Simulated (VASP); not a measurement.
Wanted: the native input for a VASP 6.6.1 run.

| Quantity | Value |
| --- | --- |
| Task | single point |
| Functional | PBE |
| Potentials or basis | VASP PAW PBE potentials, release 64 (Ti_sv, O) |
| Cutoff | 520 eV |
| k mesh | 8 × 8 × 8 |
| Occupations | fermi-dirac, width 0.05 eV |
| Spin | no spin polarisation |
| Hubbard terms | Ti d U = 6.0 eV |
| Dipole correction | no |
| Further INCAR settings | ALGO = Normal; EDIFF = 1e-07; NBANDS = 60 |

The structure of TiO2 lies in POSCAR:

```
TiO2
1.0
   -4.4018267162      4.4018267162      1.9215686809
    4.4018267162     -4.4018267162      1.9215686809
    4.4018267162      4.4018267162     -1.9215686809
Ti O
4 8
Direct
    0.2912436946      1.0000174305      0.2912611251
   -0.0000174305      0.2912436946      0.2912262640
    1.0000174305      0.7087563054      0.7087737360
    0.7087563054     -0.0000174305      0.7087388749
    0.5000000040      0.8498195207      0.3498195247
    0.1600423968      0.1600567756      0.3200991725
    0.1501804793      0.5000000040      0.6501804833
    0.1600567756      0.8399576032      1.0000143788
    0.8399432244      0.1600423968     -0.0000143788
    0.8498195207      0.4999999960      0.3498195167
    0.8399576032      0.8399432244      0.6799008275
    0.4999999960      0.1501804793      0.6501804753
```

One way to write it, as run:

INCAR

```
SYSTEM = TiO2
ALGO     = Normal         ! electronic algorithm
EDIFF    = 1E-7           ! SCF threshold, eV
ENCUT    = 520            ! plane-wave cutoff, eV
GGA      = PE             ! functional
ISIF     = 2              ! what is computed and relaxed
ISMEAR   = -1             ! smearing method
KPAR     = 2            
LASPH    = .True.         ! aspherical terms in the spheres
LCHARG   = .False.        ! write CHGCAR
LDAU     = .True.         ! DFT+U
LDAUJ    = 0 0          
LDAUL    = 2 -1           ! shell
LDAUPRINT= 1            
LDAUTYPE = 2            
LDAUU    = 6 0            ! U, eV
LMAXMIX  = 4              ! l up to which the mixer works
LREAL    = .False.        ! projectors in reciprocal space
LWAVE    = .False.        ! write WAVECAR
NBANDS   = 60             ! bands
NELM     = 150            ! most SCF steps
PREC     = Accurate       ! precision mode
SIGMA    = 0.05           ! smearing width, eV
```

KPOINTS

```
k-points
0
Gamma
  8 8 8
  0 0 0
```

Potentials or basis: VASP PAW PBE potentials, release 64 (Ti_sv, O).

Run with:

```sh
$ cat potpaw_PBE.64/Ti_sv/POTCAR potpaw_PBE.64/O/POTCAR > POTCAR
$ mpirun -np 2 vasp_std > vasp.out
```

It gave:

```
Pressure               : 6.0 GPa
Largest force          : 0.932 eV/Å
Band gap on the k mesh : 2.37 eV (least direct gap 3.03 eV)
```

Caveat: the cell stands under pressure.

Run time: 9.7 min on 2 MPI ranks on Intel(R) Xeon(R) 6975P-C (Granite Rapids), on a shared host, peak memory 0.64 GiB a rank.
